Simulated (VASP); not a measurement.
Fe: single point with PBEsol

Crystal: Fe.

```xyz
2
Lattice="2.5644 0.0000 0.0000 -1.2822 2.2208 0.0000 0.0000 0.0000 3.4465" Properties=species:S:1:pos:R:3 pbc="T T T"
Fe    0.0000    1.4806    0.8616
Fe    1.2822    0.7403    2.5849
```

This cell differs from its parent crystal: ratio of the length along z to the lengths across it x 0.85, volume and fractional coordinates fixed.

```yaml
Program: VASP 6.6.1
Task: single point
Functional: PBEsol
Potentials_or_basis: VASP PAW PBE potentials, release 64 (Fe)
Cutoff: 520 eV
k_mesh: 33 × 33 × 18
Occupations: gaussian, width 0.15 eV
Spin: no spin polarisation
Dipole_correction: no
Further_INCAR_settings: ALGO = Normal; EDIFF = 1e-07; NBANDS = 15
```

The pressure is 8.6 GPa and the band gap on the k mesh is zero (band 8 reaches 8.11 eV, above the bottom of band 9 at 6.47 eV).

Stress tensor (GPa, compression positive):
```
-12.56   0.00   0.00
  0.00 -12.56   0.00
  0.00   0.00  51.06
```

Levels at points of the mesh, in eV from the Fermi level:
| k point | band 5 | band 6 | band 7 | band 8 | band 9 | band 10 | band 11 | band 12 |
| --- | --- | --- | --- | --- | --- | --- | --- | --- |
| (0.00, 0.00, 0.00) | -1.72 | -1.72 | -1.15 | -1.15 | -0.62 | 0.80 | 0.80 | 2.96 |
| (0.00, 0.00, 0.50) | -2.48 | -2.48 | -1.44 | -1.44 | 0.57 | 0.57 | 0.57 | 0.57 |

It took 2.4 min on 1 thread of AMD EPYC 9R45 96-Core Processor (Zen 5), on a shared host, peak memory 0.34 GiB.

Caveat: the PAW data sets were made with another functional, which shifts forces and pressure a little; the run has no spin polarisation. Spin polarisation is off, so any magnetic state and its effect on volume and gap are missing.
